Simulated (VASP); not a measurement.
# InP (F-43m) in VASP: a series of runs, part 2 of 2

VASP 6.6.1.

## 3. Single point, r2SCAN

Contents of POSCAR:

```
InP
1.0
    0.0000000000      2.9535170636      2.9535170636
    2.9535170636      0.0000000000      2.9535170636
    2.9535170636      2.9535170636      0.0000000000
In P
1 1
Direct
    0.0000000000      0.0000000000      0.0000000000
    0.2500000000      0.2500000000      0.2500000000
```

Contents of INCAR.step1:

```
SYSTEM = InP
  ALGO = Normal
  EDIFF = 1E-5
  ENCUT = 550
  GGA = PE
  GGA_COMPAT = .False.
  ISMEAR = 0
  LASPH = .True.
  LCHARG = .False.
  LREAL = .False.
  LWAVE = .True.
  NBANDS = 16
  NELM = 120
  PREC = Accurate
  SIGMA = 0.02
```

Contents of INCAR.step2:

```
SYSTEM = InP
  ALGO = Normal
  EDIFF = 1E-6
  ENCUT = 550
  GGA_COMPAT = .False.
  ISIF = 2
  ISMEAR = 0
  ISTART = 1
  LASPH = .True.
  LCHARG = .True.
  LELF = .True.
  LMIXTAU = .True.
  LREAL = .False.
  LVHAR = .True.
  LWAVE = .False.
  METAGGA = R2SCAN
  NBANDS = 16
  NELM = 120
  PREC = Accurate
  SIGMA = 0.02
```

Contents of KPOINTS:

```
k-points
0
Gamma
  8 8 8
  0 0 0
```

Potentials or basis: VASP PAW PBE potentials, release 64 (In_d, P).

Run with:

```console
$ cat potpaw_PBE.64/In_d/POTCAR potpaw_PBE.64/P/POTCAR > POTCAR
$ cp INCAR.step1 INCAR
$ mpirun -np 1 vasp_std > vasp.out
$ cp INCAR.step2 INCAR
$ mpirun -np 1 vasp_std > vasp.out
```

OUTCAR:

```text
SYSTEM = InP
   EDIFF = 1E-6
   ENCUT = 550
   ISIF = 2
   ISMEAR = 0
   ISTART = 1
   LASPH = .True.
   LREAL = .False.
   METAGGA = R2SCAN
   NELM = 120
   PREC = Accurate

 ion  position               nearest neighbor table
   1  0.000  0.000  0.000-   2 2.56   2 2.56   2 2.56   2 2.56
   2  0.250  0.250  0.250-   1 2.56   1 2.56   1 2.56   1 2.56

  LATTYP: Found a face centered cubic cell.
 ALAT       =     5.9070341272

  Lattice vectors:

[... 642 lines left out ...]

------------------------ aborting loop because EDIFF is reached ----------------------------------------

  FORCE on cell =-STRESS in cart. coord.  units (eV):
  Direction    XX          YY          ZZ          XY          YZ          ZX
  --------------------------------------------------------------------------------------
  -------------------------------------------------------------------------------------
  Total       -0.0321542     -0.0321542     -0.0321542     -0.0000000      0.0000000     -0.0000000
  in kB       -0.9997680     -0.9997680     -0.9997680     -0.0000000      0.0000000     -0.0000000
  external PRESSURE =      -0.9997680 kB  Pullay stress =       0.0000000 kB

 VOLUME and BASIS-vectors are now :
 -----------------------------------------------------------------------------
  energy-cutoff  :      550.00
  volume of cell :       51.53
      direct lattice vectors                 reciprocal lattice vectors
     0.000000000  2.953517064  2.953517064    -0.169289694  0.169289694  0.169289694
     2.953517064  0.000000000  2.953517064     0.169289694 -0.169289694  0.169289694
     2.953517064  2.953517064  0.000000000     0.169289694  0.169289694 -0.169289694

 POSITION                                       TOTAL-FORCE (eV/Angst)
 -----------------------------------------------------------------------------------
      0.00000      0.00000      0.00000         0.000000      0.000000      0.000000
      1.47676      1.47676      1.47676        -0.000000     -0.000000     -0.000000
 -----------------------------------------------------------------------------------
    total drift:                               -0.000000     -0.000000     -0.000000

  FREE ENERGIE OF THE ION-ELECTRON SYSTEM (eV)
  ---------------------------------------------------
  free  energy   TOTEN  =       -32.2977062954 eV

  energy  without entropy=      -32.2977062954  energy(sigma->0) =      -32.29770630
```

OSZICAR.step1:

```text
N       E                     dE             d eps       ncg     rms          rms(c)
DAV:   1     0.114333198123E+03    0.11433E+03   -0.87328E+03   928   0.130E+03
DAV:   2    -0.104734600466E+01   -0.11538E+03   -0.11046E+03  1016   0.306E+02
DAV:   3    -0.859734321743E+01   -0.75500E+01   -0.75169E+01  1192   0.761E+01
DAV:   4    -0.880167674283E+01   -0.20433E+00   -0.20427E+00  1192   0.135E+01
DAV:   5    -0.881159653420E+01   -0.99198E-02   -0.99196E-02  1400   0.256E+00    0.548E+00
DAV:   6    -0.842477967786E+01    0.38682E+00   -0.62103E-01  1496   0.126E+01    0.329E+00
DAV:   7    -0.839781207795E+01    0.26968E-01   -0.15412E-01  1344   0.304E+00    0.123E+00
DAV:   8    -0.839829914954E+01   -0.48707E-03   -0.14789E-02  1176   0.142E+00    0.299E-01
DAV:   9    -0.839893685837E+01   -0.63771E-03   -0.12887E-03  1184   0.390E-01    0.150E-01
DAV:  10    -0.839908356173E+01   -0.14670E-03   -0.22765E-04  1368   0.188E-01    0.987E-02
DAV:  11    -0.839916061094E+01   -0.77049E-04   -0.11717E-04  1112   0.911E-02    0.435E-02
DAV:  12    -0.839915996928E+01    0.64167E-06   -0.70985E-06   840   0.275E-02
   1 F= -.83991600E+01 E0= -.83991600E+01  d E =-.136041E-24
```

It took 71 s on 1 thread of Intel Xeon 8481C, shared host; peak memory 0.2 GiB.

What came out:

* Free energy: -32.2977 eV
* Pressure: -0.1 GPa
* Band gap on the k mesh: 1.03 eV

Caveat: the PAW data sets were made with another functional, which shifts forces and pressure a little; spin-orbit coupling is left out, which moves the levels of the heavy elements.
